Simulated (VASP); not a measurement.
# InSe in VASP: single point with PBEsol+D4

Aim: the single point of InSe with PBEsol+D4.

Program: VASP 6.6.1. These are calculated values, not measurements. Logs are shortened: lines on timing, memory, paths and dates and some standing lists are left out, and cuts for length are marked.

## Step 1: The cell of the first run

The cell holds a slab with vacuum, 4 atoms: a = 4.022 Å, b = 4.022 Å, c = 30.580 Å, α = 90.00°, β = 90.00°, γ = 120.00°.

## Step 2: Single point, PBEsol+D4

INCAR reads:

```
SYSTEM = InSe
PREC     = Accurate       ! precision mode
ENCUT    = 400            ! plane-wave cutoff, eV
EDIFF    = 1E-6           ! SCF threshold, eV
ISMEAR   = 0              ! smearing method
SIGMA    = 0.04           ! smearing width, eV
LREAL    = .False.        ! projectors in reciprocal space
LASPH    = .True.         ! aspherical terms in the spheres
NELM     = 120            ! most SCF steps
ALGO     = Normal         ! electronic algorithm
ISIF     = 2              ! what is computed and relaxed
LWAVE    = .False.        ! write WAVECAR
LCHARG   = .False.        ! write CHGCAR
LDIPOL   = .True.       
IDIPOL   = 3            
DIPOL    = 0.5 0.5 0.340
GGA      = PS             ! functional
IVDW     = 13             ! dispersion correction
NBANDS   = 27             ! bands
GGA_COMPAT= .False.      
NELMDL   = -8
```

KPOINTS reads:

```
Automatic mesh
0
Gamma
  12 12 1
  0 0 0
```

POSCAR reads:

```
InSe
1.0
    4.0216635923      0.0000000000      0.0000000000
   -2.0108317962      3.4828628364      0.0000000000
    0.0000000000      0.0000000000     30.5800000000
Se In
2 2
Direct
    0.6666666667      0.3333333333      0.2535782180
    0.6666666667      0.3333333333      0.4266967479
    0.3333333333      0.6666666667      0.2948822527
    0.3333333333      0.6666666667      0.3852901347
```

Potentials or basis: VASP PAW PBE potentials, release 64 (Se, In_d).

Run with:

```sh
cat potpaw_PBE.64/Se/POTCAR potpaw_PBE.64/In_d/POTCAR > POTCAR
mpirun -np 1 vasp_std > vasp.out
```

OUTCAR:

```text
SYSTEM = InSe
   PREC = Accurate
   ENCUT = 400
   EDIFF = 1E-6
   ISMEAR = 0
   LREAL = .False.
   LASPH = .True.
   NELM = 120
   ISIF = 2
   GGA = PS
   IVDW = 13
   NELMDL = -8

 ion  position               nearest neighbor table
   1  0.667  0.333  0.254-   3 2.64   3 2.64   3 2.64
   2  0.667  0.333  0.427-   4 2.64   4 2.64   4 2.64
   3  0.333  0.667  0.295-   1 2.64   1 2.64   1 2.64   4 2.76
   4  0.333  0.667  0.385-   2 2.64   2 2.64   2 2.64   3 2.76

  LATTYP: Found a hexagonal cell.
 ALAT       =     4.0216635923
 C/A-ratio  =     7.6038184941

  Lattice vectors:

 A1 = (   4.0216635923,   0.0000000000,   0.0000000000)
 A2 = (  -2.0108317962,   3.4828628364,   0.0000000000)
 A3 = (   0.0000000000,   0.0000000000,  30.5800000000)

Analysis of symmetry for initial positions (statically):
=====================================================================
 Subroutine PRICEL returns:
 Original cell was already a primitive cell.

 Routine SETGRP: Setting up the symmetry group for a
 hexagonal supercell.

 Subroutine GETGRP returns: Found  6 space group operations
 (whereof  6 operations were pure point group operations)
 out of a pool of 24 trial point group operations.

The static configuration has the point symmetry C_3v.

Analysis of symmetry for dynamics (positions and initial velocities):
=====================================================================
 Subroutine PRICEL returns:
 Original cell was already a primitive cell.

 Routine SETGRP: Setting up the symmetry group for a
 hexagonal supercell.

 Subroutine GETGRP returns: Found  6 space group operations
 (whereof  6 operations were pure point group operations)
 out of a pool of 24 trial point group operations.

The dynamic configuration has the point symmetry C_3v.

 Subroutine INISYM returns: Found  6 space group operations
 (whereof  6 operations are pure point group operations),
 and found     1 'primitive' translations

----------------------------------------------------------------------------------------

                                     Primitive cell

  volume of cell :     428.3311

  direct lattice vectors                    reciprocal lattice vectors
     4.021663592  0.000000000  0.000000000     0.248653319  0.143560061  0.000000000
    -2.010831796  3.482862836  0.000000000     0.000000000  0.287120121  0.000000000
     0.000000000  0.000000000 30.580000000     0.000000000  0.000000000  0.032701112

  length of vectors
     4.021663592  4.021663592 30.580000000     0.287120121  0.287120121  0.032701112

  position of ions in fractional coordinates (direct lattice)
     0.666666667  0.333333333  0.253578218
     0.666666667  0.333333333  0.426696748
     0.333333333  0.666666667  0.294882253
     0.333333333  0.666666667  0.385290135

  ion indices of the primitive-cell ions
   primitive index   ion index
                 1           1
                 2           2
                 3           3
                 4           4

----------------------------------------------------------------------------------------

 KPOINTS: Automatic mesh

Automatic generation of k-mesh.
 Grid dimensions read from file:
 generate k-points for:   12   12    1

 Generating k-lattice:

  Cartesian coordinates                     Fractional coordinates (reciprocal lattice)
     0.020721110  0.011963338  0.000000000     0.083333333  0.000000000  0.000000000
     0.000000000  0.023926677  0.000000000     0.000000000  0.083333333  0.000000000
     0.000000000  0.000000000  0.032701112     0.000000000  0.000000000  1.000000000

  Length of vectors
     0.023926677  0.023926677  0.032701112

  Shift w.r.t. Gamma in fractional coordinates (k-lattice)
     0.000000000  0.000000000  0.000000000

 Subroutine IBZKPT returns following result:
 ===========================================

 Found     19 irreducible k-points:

 Following reciprocal coordinates:
            Coordinates               Weight
  0.000000  0.000000  0.000000      1.000000
  0.083333  0.000000  0.000000      6.000000
  0.166667  0.000000  0.000000      6.000000
  0.250000  0.000000  0.000000      6.000000
  0.333333  0.000000  0.000000      6.000000
  0.416667  0.000000  0.000000      6.000000
[... 11 lines left out ...]
  0.333333  0.250000  0.000000     12.000000
  0.333333  0.333333  0.000000      2.000000
   k-points           NKPTS =     19   k-points in BZ     NKDIM =     19   number of bands    NBANDS=     27
   number of dos      NEDOS =    301   number of ions     NIONS =      4
   total plane-waves  NPLWV = 156800
   dimension x,y,z NGX =    28 NGY =   28 NGZ =  200
   dimension x,y,z NGXF=    56 NGYF=   56 NGZF=  400
   ions per type =               2   2
   NGX,Y,Z   is equivalent  to a cutoff of  11.57, 11.57, 10.87 a.u.
   NGXF,Y,Z  is equivalent  to a cutoff of  23.15, 23.15, 21.75 a.u.
 SYSTEM =  InSe
   PREC   = accura    normal or accurate (medium, high low for compatibility)
   ISTART =      0    job   : 0-new  1-cont  2-samecut
   ICHARG =      2    charge: 1-file 2-atom 10-const
   ISPIN  =      1    spin polarized calculation?
   LNONCOLLINEAR =      F non collinear calculations
   LSORBIT =      F    spin-orbit coupling
   LASPH  =      T    aspherical Exc in radial PAW
   ENCUT  =  400.0 eV  29.40 Ry    5.42 a.u.   6.56  6.56 49.87*2*pi/ulx,y,z
   NELM   =    120;   NELMIN=  2; NELMDL= -8     # of ELM steps
   EDIFF  = 0.1E-05   stopping-criterion for ELM
   LREAL  =      F    real-space projection
   EDIFFG = 0.1E-04   stopping-criterion for IOM
   NSW    =      0    number of steps for IOM
   IBRION =     -1    ionic relax: 0-MD 1-quasi-New 2-CG
   NFREE  =      0    steps in history (QN), initial steepest desc. (CG)
   ISIF   =      2    stress and relaxation
   ISYM   =      2    0-nonsym 1-usesym 2-fastsym
   POTIM  = 0.5000    time-step for ionic-motion
   TEBEG  =    0.0;   TEEND  =   0.0 temperature during run
   PSTRESS=    0.0 pullay stress
   NELECT =      38.0000    total number of electrons
   NUPDOWN=      -1.0000    fix difference up-down
   EMIN   =  10.00;   EMAX   =-10.00  energy-range for DOS
   EFERMI =   0.00;   METHOD = LEGACY
   ISMEAR =     0;   SIGMA  =   0.04  broadening in eV -4-tet -1-fermi 0-gaus
   EFERMI_NEDOS =   21; number of points for ismear=-14 and -15
   IALGO  =     38    algorithm
   IMIX   =      4    mixing-type and parameters
     AMIX     =   0.40;   BMIX     =  1.00
     AMIX_MAG =   1.60;   BMIX_MAG =  1.00
  volume/ion in A,a.u.               =     107.08       722.63
  Fermi-wavevector in a.u.,A,eV,Ry     =   0.730146  1.379775  7.253438  0.533113
  Thomas-Fermi vector in A             =   1.822043
   LORBIT       =      0    0 simple, 1 ext, 2 COOP (PROOUT), +10 PAW based schemes
   GGA     = PS    functional components
   LHFCALC =     F    Hartree Fock is set to
   AEXX    =    0.0000 exact exchange contribution
   IVDW    =    13    specifies the selected vdW correction
   LEPSILON=     F    determine dielectric tensor
   LRPA    =     F    only Hartree local field effects (RPA)
 non-spin polarized calculation
 Gauss-broadening in eV      SIGMA  =   0.04
  energy-cutoff  :      400.00
  volume of cell :      428.33
 maximum number of plane-waves:      7887
 NGX is ok and might be reduce to    28
   NGX = 13   NGY = 13   NGZ = 99

 dipolmoment           0.000000      0.000000     -0.000000 electrons x Angstroem

 number of electron      38.0000001 magnetization

 dipolmoment           0.000000      0.000000      0.000524 electrons x Angstroem

 Free energy of the ion-electron system (eV)
  ---------------------------------------------------
  ext. energy  EPLUGINS =         0.00000000
  ---------------------------------------------------
  free energy    TOTEN  =       -15.55513971 eV

  energy without entropy =      -15.55513971  energy(sigma->0) =      -15.55513971

 E-fermi :  -3.2503     XC(G=0):  -2.7925

 val. band max:       -3.4412160619   @ k =   0.0833   0.0833   0.0000
 cond. band min:      -1.9273447733   @ k =   0.0000   0.0000   0.0000
 fundamental gap:      1.5138712887
 Fermi energy:        -3.2503313616

 k-point     1 :       0.0000    0.0000    0.0000
  band No.  band energies     occupation
      1     -17.4794      2.00000
      2     -17.2731      2.00000
      3     -17.2731      2.00000
      4     -17.1798      2.00000
      5     -17.1798      2.00000
      6     -17.1721      2.00000
[... 19 lines left out ...]
     26       2.6306      0.00000
     27       2.7870      0.00000

 k-point     2 :       0.0833    0.0000    0.0000
  band No.  band energies     occupation
      1     -17.4792      2.00000
      2     -17.3002      2.00000
      3     -17.2721      2.00000
      4     -17.2135      2.00000
      5     -17.1749      2.00000
      6     -17.1749      2.00000
[... 19 lines left out ...]
     26       2.5370      0.00000
     27       2.7166      0.00000

 k-point     3 :       0.1667    0.0000    0.0000
  band No.  band energies     occupation
      1     -17.4827      2.00000
      2     -17.3591      2.00000
      3     -17.2892      2.00000
      4     -17.2704      2.00000
      5     -17.1807      2.00000
      6     -17.1617      2.00000
[... 19 lines left out ...]
     26       2.5720      0.00000
     27       2.9565      0.00000

 k-point     4 :       0.2500    0.0000    0.0000
  band No.  band energies     occupation
      1     -17.5064      2.00000
      2     -17.4037      2.00000
      3     -17.3691      2.00000
      4     -17.2697      2.00000
      5     -17.1882      2.00000
      6     -17.1435      2.00000
[... 19 lines left out ...]
     26       2.8187      0.00000
     27       3.3569      0.00000
[... 366 lines left out ...]
      4     -17.2868      2.00000
      5     -17.1833      2.00000
      6     -17.1267      2.00000
[... 19 lines left out ...]
     26       3.9386      0.00000
     27       4.1764      0.00000

 k-point    18 :       0.3333    0.2500    0.0000
  band No.  band energies     occupation
      1     -17.5967      2.00000
      2     -17.4950      2.00000
      3     -17.4145      2.00000
      4     -17.2916      2.00000
      5     -17.1796      2.00000
      6     -17.1269      2.00000
[... 19 lines left out ...]
     26       4.2566      0.00000
     27       4.3834      0.00000

 k-point    19 :       0.3333    0.3333    0.0000
  band No.  band energies     occupation
      1     -17.5994      2.00000
      2     -17.4994      2.00000
      3     -17.4141      2.00000
      4     -17.2951      2.00000
      5     -17.1741      2.00000
      6     -17.1317      2.00000
[... 19 lines left out ...]
     26       4.0925      0.00000
     27       4.5519      0.00000

------------------------ aborting loop because EDIFF is reached ----------------------------------------

 vacuum level on the upper side and lower side of the slab       (xc-potential included)        -0.004        -0.011

  DFT-D4 for vdW energy calculation

  Edisp (eV):   -0.53114

  FORCE on cell =-STRESS in cart. coord.  units (eV):
  Direction    XX          YY          ZZ          XY          YZ          ZX
  --------------------------------------------------------------------------------------
  -------------------------------------------------------------------------------------
  Total      -0.82991    -0.82991    -0.04691     0.00000     0.00000     0.00000
  in kB      -3.10428    -3.10428    -0.17546     0.00000     0.00000     0.00000
  external pressure =       -2.13 kB  Pullay stress =        0.00 kB

 VOLUME and BASIS-vectors are now :
 -----------------------------------------------------------------------------
  energy-cutoff  :      400.00
  volume of cell :      428.33
      direct lattice vectors                 reciprocal lattice vectors
     4.021663592  0.000000000  0.000000000     0.248653319  0.143560061  0.000000000
    -2.010831796  3.482862836  0.000000000     0.000000000  0.287120121  0.000000000
     0.000000000  0.000000000 30.580000000     0.000000000  0.000000000  0.032701112

 POSITION                                       TOTAL-FORCE (eV/Angst)
 -----------------------------------------------------------------------------------
      2.01083      1.16095      7.75442         0.000000     -0.000000     -0.017595
      2.01083      1.16095     13.04839         0.000000     -0.000000     -0.003166
     -0.00000      2.32191      9.01750        -0.000000      0.000000      0.023866
     -0.00000      2.32191     11.78217        -0.000000      0.000000     -0.003105
 -----------------------------------------------------------------------------------
    total drift:                               -0.000000      0.000000     -0.000375

  FREE ENERGIE OF THE ION-ELECTRON SYSTEM (eV)
  ---------------------------------------------------
  free  energy   TOTEN  =       -16.0862800751 eV

  energy  without entropy=      -16.0862800751  energy(sigma->0) =      -16.08628008

 vacuum level on the upper side and lower side of the slab         2.510         2.503
```

Run time: 4.9 min. Hardware: 1 thread of Intel Xeon 8481C, shared host; peak memory 0.48 GiB.

What came out:

| Property | Result |
| --- | --- |
| Free energy | -16.0863 eV |
| Largest force | 0.024 eV/Å |
| Band gap on the k mesh | 1.51 eV (least direct gap 1.59 eV) |
| Dispersion energy per atom | -0.133 eV |

Forces in eV/Å, atoms in the order of the input:
```
Se   0.000  0.000 -0.018
Se   0.000  0.000 -0.003
In   0.000  0.000  0.024
In   0.000  0.000 -0.003
```

Levels at points of the mesh, in eV from the valence-band top:
```tsv
k point	band 16	band 17	band 18	band 19	band 20	band 21	band 22	band 23
(0.00, 0.00, 0.00)	-0.57	-0.48	-0.48	-0.08	1.51	2.67	4.95	4.95
(0.50, 0.00, 0.00)	-1.64	-1.59	-1.45	-0.98	2.22	2.30	4.14	4.46
```

Caveat: the PAW data sets were made with another functional, which shifts forces and pressure a little; spin-orbit coupling is left out, which moves the levels of the heavy elements.
